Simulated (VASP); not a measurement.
# K2MnWO6 (P1) in VASP: single point with BLYP

Aim: the single point of K2MnWO6 with BLYP.

Program: VASP 6.6.1. These are calculated values, not measurements. Logs are shortened: lines on timing, memory, paths and dates and some standing lists are left out, and cuts for length are marked.

### Step 1. The cell of the first run

The typed cell holds 10 atoms: a = 5.726 Å, b = 5.689 Å, c = 5.732 Å, α = 59.97°, β = 60.20°, γ = 59.65°.

### Step 2. Single point, BLYP

The input, INCAR:

```
SYSTEM = K2MnWO6
PREC = Accurate ; ENCUT = 700
EDIFF = 1E-6 ; ISMEAR = -1
SIGMA = 0.1 ; LREAL = .False.
LASPH = .True. ; NELM = 120
ALGO = Normal ; ISIF = 2
LWAVE = .False. ; LCHARG = .True.
GGA = B5 ; ALDAX = 1.0
AGGAX = 1.0 ; AGGAC = 1.0
ALDAC = 0.0 ; LELF = .True.
LVHAR = .True. ; NBANDS = 52
GGA_COMPAT = .False.
```

The input, KPOINTS:

```
Automatic mesh
0
Gamma
  4 4 4
  0.5 0.5 0
```

The input, POSCAR:

```
K2MnWO6
1.0
   -0.0010550000      4.0402940000      4.0580540000
    4.0138860000      0.0255940000      4.0314040000
    4.0533060000      4.0530640000     -0.0138250000
K O Mn W
2 6 1 1
Direct
    0.2762410000      0.2876710000      0.2243700000
    0.7060610000      0.7830690000      0.7976560000
    0.7769600000      0.2593580000      0.2592490000
    0.2628480000      0.6943650000      0.2691870000
    0.2641150000      0.7579330000      0.7497030000
    0.7556970000      0.2534550000      0.7349220000
    0.2661540000      0.3065740000      0.6927450000
    0.7800070000      0.7522300000      0.2436150000
    0.0310050000      0.9793090000      0.9548110000
    0.4724470000      0.5423080000      0.5177800000
```

Potentials or basis: VASP PAW PBE potentials, release 64 (K_sv, O, Mn_sv, W_sv).

Run with:

```console
$ cat potpaw_PBE.64/K_sv/POTCAR potpaw_PBE.64/O/POTCAR potpaw_PBE.64/Mn_sv/POTCAR potpaw_PBE.64/W_sv/POTCAR > POTCAR
$ mpirun -np 1 vasp_std > vasp.out
```

OUTCAR:

```text
SYSTEM = K2MnWO6
   PREC = Accurate
   ENCUT = 700
   EDIFF = 1E-6
   ISMEAR = -1
   LREAL = .False.
   LASPH = .True.
   NELM = 120
   ISIF = 2
   GGA = B5

 ion  position               nearest neighbor table
   1  0.276  0.288  0.224-   4 2.41   5 2.70   7 2.71   8 2.73   6 2.79   3 2.85   9 3.21  10 3.32
                            10 3.46  10 3.49   2 3.76   2 3.77
   2  0.706  0.783  0.798-   6 2.66   4 2.67   8 2.70   5 2.76   7 2.78   3 2.83   9 3.19   9 3.21
                            10 3.38  10 3.52  10 3.52  10 3.58   1 3.76   1 3.77
   3  0.777  0.259  0.259-  10 2.19   9 2.37   2 2.83   1 2.85
   4  0.263  0.694  0.269-  10 1.91   9 2.22   1 2.41   2 2.67
   5  0.264  0.758  0.750-   9 1.72  10 1.81   1 2.70   2 2.76
   6  0.756  0.253  0.735-   9 2.01  10 2.04   2 2.66   1 2.79
   7  0.266  0.307  0.693-  10 1.81   9 2.29   1 2.71   2 2.78
   8  0.780  0.752  0.244-   9 1.96  10 2.12   2 2.70   1 2.73
   9  0.031  0.979  0.955-   5 1.72   8 1.96   6 2.01   4 2.22   7 2.29   3 2.37   2 3.19   2 3.21
                             1 3.21
  10  0.472  0.542  0.518-   5 1.81   7 1.81   4 1.91   6 2.04   8 2.12   3 2.19   1 3.32   2 3.38
                             1 3.46   1 3.49   2 3.52   2 3.52   2 3.58

  LATTYP: Found a triclinic cell.
 ALAT       =     9.8190164617
 B/A-ratio  =     0.5782530429
 C/A-ratio  =     0.5837739345
 COS(alpha) =     0.0000711865
 COS(beta)  =     0.2899578171
 COS(gamma) =     0.8635444432

  Lattice vectors:

 A1 = (   8.0288270000,  -3.9891060000,   4.0047540000)
 A2 = (   4.0149410000,  -4.0147000000,  -0.0266500000)
 A3 = (   4.0533060000,   4.0530640000,  -0.0138250000)

Analysis of symmetry for initial positions (statically):
=====================================================================
 Subroutine PRICEL returns:
 Original cell was already a primitive cell.

 Routine SETGRP: Setting up the symmetry group for a
 triclinic supercell.

 Subroutine GETGRP returns: Found  1 space group operations
 (whereof  1 operations were pure point group operations)
 out of a pool of  2 trial point group operations.

The static configuration has the point symmetry C_1 .

Analysis of symmetry for dynamics (positions and initial velocities):
=====================================================================
 Subroutine PRICEL returns:
 Original cell was already a primitive cell.

 Routine SETGRP: Setting up the symmetry group for a
 triclinic supercell.

 Subroutine GETGRP returns: Found  1 space group operations
 (whereof  1 operations were pure point group operations)
 out of a pool of  2 trial point group operations.

The dynamic configuration has the point symmetry C_1 .

 Subroutine INISYM returns: Found  1 space group operations
 (whereof  1 operations are pure point group operations),
 and found     1 'primitive' translations

----------------------------------------------------------------------------------------

                                     Primitive cell

  volume of cell :     131.8595

  direct lattice vectors                    reciprocal lattice vectors
    -0.001055000  4.040294000  4.058054000    -0.123918923  0.124344480  0.122591027
     4.013886000  0.025594000  4.031404000     0.125159011 -0.124742737  0.124229342
     4.053306000  4.053064000 -0.013825000     0.122738146  0.123561930 -0.122989254

  length of vectors
     5.726410655  5.688950174  5.732085872     0.214116812  0.216005689  0.213210130

  position of ions in fractional coordinates (direct lattice)
     0.276241000  0.287671000  0.224370000
     0.706061000  0.783069000  0.797656000
     0.776960000  0.259358000  0.259249000
     0.262848000  0.694365000  0.269187000
     0.264115000  0.757933000  0.749703000
     0.755697000  0.253455000  0.734922000
     0.266154000  0.306574000  0.692745000
     0.780007000  0.752230000  0.243615000
     0.031005000  0.979309000  0.954811000
     0.472447000  0.542308000  0.517780000

  ion indices of the primitive-cell ions
   primitive index   ion index
                 1           1
                 2           2
                 3           3
                 4           4
                 5           5
                 6           6
                 7           7
                 8           8
                 9           9
                10          10

----------------------------------------------------------------------------------------

 KPOINTS: Automatic mesh

Automatic generation of k-mesh.
 Grid dimensions read from file:
 generate k-points for:    4    4    4

 Generating k-lattice:

  Cartesian coordinates                     Fractional coordinates (reciprocal lattice)
    -0.030979731  0.031086120  0.030647757     0.250000000  0.000000000  0.000000000
     0.031289753 -0.031185684  0.031057335    -0.000000000  0.250000000 -0.000000000
     0.030684537  0.030890482 -0.030747314     0.000000000  0.000000000  0.250000000

  Length of vectors
     0.053529203  0.054001422  0.053302533

  Shift w.r.t. Gamma in fractional coordinates (k-lattice)
     0.500000000  0.500000000  0.000000000

 Subroutine IBZKPT returns following result:
 ===========================================

 Found     32 irreducible k-points:

 Following reciprocal coordinates:
            Coordinates               Weight
  0.125000  0.125000 -0.000000      2.000000
  0.375000  0.125000  0.000000      2.000000
 -0.375000  0.125000 -0.000000      2.000000
 -0.125000  0.125000 -0.000000      2.000000
  0.125000  0.375000 -0.000000      2.000000
  0.375000  0.375000 -0.000000      2.000000
[... 16 lines left out ...]
 -0.375000 -0.125000  0.250000      2.000000
 -0.125000 -0.125000  0.250000      2.000000
 [... further k-points ...]
   k-points           NKPTS =     32   k-points in BZ     NKDIM =     32   number of bands    NBANDS=     52
   number of dos      NEDOS =    301   number of ions     NIONS =     10
   total plane-waves  NPLWV = 125000
   dimension x,y,z NGX =    50 NGY =   50 NGZ =   50
   dimension x,y,z NGXF=   100 NGYF=  100 NGZF=  100
   ions per type =               2   6   1   1
   NGX,Y,Z   is equivalent  to a cutoff of  14.52, 14.61, 14.50 a.u.
   NGXF,Y,Z  is equivalent  to a cutoff of  29.03, 29.22, 29.00 a.u.
 SYSTEM =  K2MnWO6
   PREC   = accura    normal or accurate (medium, high low for compatibility)
   ISTART =      0    job   : 0-new  1-cont  2-samecut
   ICHARG =      2    charge: 1-file 2-atom 10-const
   ISPIN  =      1    spin polarized calculation?
   LNONCOLLINEAR =      F non collinear calculations
   LSORBIT =      F    spin-orbit coupling
   LASPH  =      T    aspherical Exc in radial PAW
   ENCUT  =  700.0 eV  51.45 Ry    7.17 a.u.  12.35 12.27 12.37*2*pi/ulx,y,z
   NELM   =    120;   NELMIN=  2; NELMDL= -5     # of ELM steps
   EDIFF  = 0.1E-05   stopping-criterion for ELM
   LREAL  =      F    real-space projection
   EDIFFG = 0.1E-04   stopping-criterion for IOM
   NSW    =      0    number of steps for IOM
   IBRION =     -1    ionic relax: 0-MD 1-quasi-New 2-CG
   NFREE  =      0    steps in history (QN), initial steepest desc. (CG)
   ISIF   =      2    stress and relaxation
   ISYM   =      2    0-nonsym 1-usesym 2-fastsym
   POTIM  = 0.5000    time-step for ionic-motion
   TEBEG  =    0.0;   TEEND  =   0.0 temperature during run
   PSTRESS=    0.0 pullay stress
   NELECT =      83.0000    total number of electrons
   NUPDOWN=      -1.0000    fix difference up-down
   EMIN   =  10.00;   EMAX   =-10.00  energy-range for DOS
   EFERMI =   0.00;   METHOD = LEGACY
   ISMEAR =    -1;   SIGMA  =   0.10  broadening in eV -4-tet -1-fermi 0-gaus
   EFERMI_NEDOS =   21; number of points for ismear=-14 and -15
   IALGO  =     38    algorithm
   IMIX   =      4    mixing-type and parameters
     AMIX     =   0.40;   BMIX     =  1.00
     AMIX_MAG =   1.60;   BMIX_MAG =  1.00
  volume/ion in A,a.u.               =      13.19        88.98
  Fermi-wavevector in a.u.,A,eV,Ry     =   1.403019  2.651322 26.782571  1.968463
  Thomas-Fermi vector in A             =   2.525723
   LORBIT       =      0    0 simple, 1 ext, 2 COOP (PROOUT), +10 PAW based schemes
   GGA     = B5    functional components
   LHFCALC =     F    Hartree Fock is set to
   AEXX    =    0.0000 exact exchange contribution
   IVDW    =     0    specifies the selected vdW correction
   LEPSILON=     F    determine dielectric tensor
   LRPA    =     F    only Hartree local field effects (RPA)
 non-spin polarized calculation
  energy-cutoff  :      700.00
  volume of cell :      131.86
 maximum number of plane-waves:      5572
 NGX is ok and might be reduce to    50

 number of electron      83.0000004 magnetization

 Free energy of the ion-electron system (eV)
  ---------------------------------------------------
  ext. energy  EPLUGINS =         0.00000000
  ---------------------------------------------------
  free energy    TOTEN  =       -65.36019412 eV

  energy without entropy =      -65.05427513  energy(sigma->0) =      -65.20723463

 E-fermi :   3.1995     XC(G=0): -10.0998

 val. band max:        3.1977729401   @ k =  -0.1250  -0.1250   0.2500
 cond. band min:       3.2052777630   @ k =   0.1250   0.3750   0.2500
 fundamental gap:      0.0075048229
 Fermi energy:         3.1994678427

 k-point     1 :       0.1250    0.1250   -0.0000
  band No.  band energies     occupation
      1     -76.4745      2.00000
      2     -71.9467      2.00000
      3     -45.5860      2.00000
      4     -45.3424      2.00000
      5     -45.2554      2.00000
      6     -36.4925      2.00000
[... 44 lines left out ...]
     51      10.4197      0.00000
     52      10.9086      0.00000
[... 1263 lines left out ...]
     51      10.3928      0.00000
     52      11.1946      0.00000

 [... further k-points ...]

------------------------ aborting loop because EDIFF is reached ----------------------------------------

  FORCE on cell =-STRESS in cart. coord.  units (eV):
  Direction    XX          YY          ZZ          XY          YZ          ZX
  --------------------------------------------------------------------------------------
  -------------------------------------------------------------------------------------
  Total        6.6086519     -4.0125393     -1.3872968      0.5538746     -2.4923392      1.3824488
  in kB       80.2993261    -48.7549055    -16.8565389      6.7299293    -30.2835080     16.7976333
  external PRESSURE =       4.8959606 kB  Pullay stress =       0.0000000 kB

 VOLUME and BASIS-vectors are now :
 -----------------------------------------------------------------------------
  energy-cutoff  :      700.00
  volume of cell :      131.86
      direct lattice vectors                 reciprocal lattice vectors
    -0.001055000  4.040294000  4.058054000    -0.123918923  0.124344480  0.122591027
     4.013886000  0.025594000  4.031404000     0.125159011 -0.124742737  0.124229342
     4.053306000  4.053064000 -0.013825000     0.122738146  0.123561930 -0.122989254

 POSITION                                       TOTAL-FORCE (eV/Angst)
 -----------------------------------------------------------------------------------
      2.06383      2.03284      2.27762        -0.411916      0.206618     -1.005164
      6.37555      6.10569      6.01107        -0.950934     -0.018784      0.384939
      2.09103      4.19654      4.19494        -0.295193     -0.307628      0.241554
      3.87792      2.17079      3.86220         1.223228     -1.443317      2.956709
      6.08075      4.12510      4.11696         0.789063     -0.308203      0.625011
      3.99541      6.03841      4.07828         0.382275      1.028505      0.290813
      4.03818      3.89093      2.30641         0.288264      1.738006     -3.221588
      4.00599      4.15810      6.19449         0.217120     -0.940971      0.353078
      7.80094      4.02024      4.06061         6.118953     -0.459385     -1.601337
      4.27498      4.02130      4.09632        -7.360859      0.505159      0.975984
 -----------------------------------------------------------------------------------
    total drift:                                0.000028     -0.000197      0.000531

  FREE ENERGIE OF THE ION-ELECTRON SYSTEM (eV)
  ---------------------------------------------------
  free  energy   TOTEN  =       -65.3601941226 eV

  energy  without entropy=      -65.0542751345  energy(sigma->0) =      -65.20723463
```

It took 17 min on 1 thread of Intel Xeon Platinum 8259CL at 2.50GHz (Skylake/Cascade Lake), shared host; peak memory 0.56 GiB.

What came out:

```
Free energy            : -65.3602 eV
Pressure               : 0.5 GPa
Largest force          : 7.442 eV/Å
Band gap on the k mesh : zero (an odd number of electrons rules out a gap without spin polarisation)
```

Forces in eV/Å, atoms in the order of the input:
```
K   -0.412  0.207 -1.005
K   -0.951 -0.019  0.385
O   -0.295 -0.308  0.242
O    1.223 -1.443  2.957
O    0.789 -0.308  0.625
O    0.382  1.029  0.291
O    0.288  1.738 -3.222
O    0.217 -0.941  0.353
Mn   6.119 -0.459 -1.601
W   -7.361  0.505  0.976
```

Stress tensor (GPa, compression positive):
```
 8.03  0.67  1.68
 0.67 -4.88 -3.03
 1.68 -3.03 -1.69
```

Caveat: the stress differs along the axes, from -5 to 8 GPa; the PAW data sets were made with another functional, which shifts forces and pressure a little; spin-orbit coupling is left out, which moves the levels of the heavy elements; an odd number of electrons without spin polarisation forces a metal; a magnetic or distorted state may lie lower; the run has no spin polarisation; semilocal functionals often make such compounds metallic where correlation or magnetic order opens a gap, which also shifts bond lengths. Spin polarisation is off, so any magnetic state and its effect on volume and gap are missing.
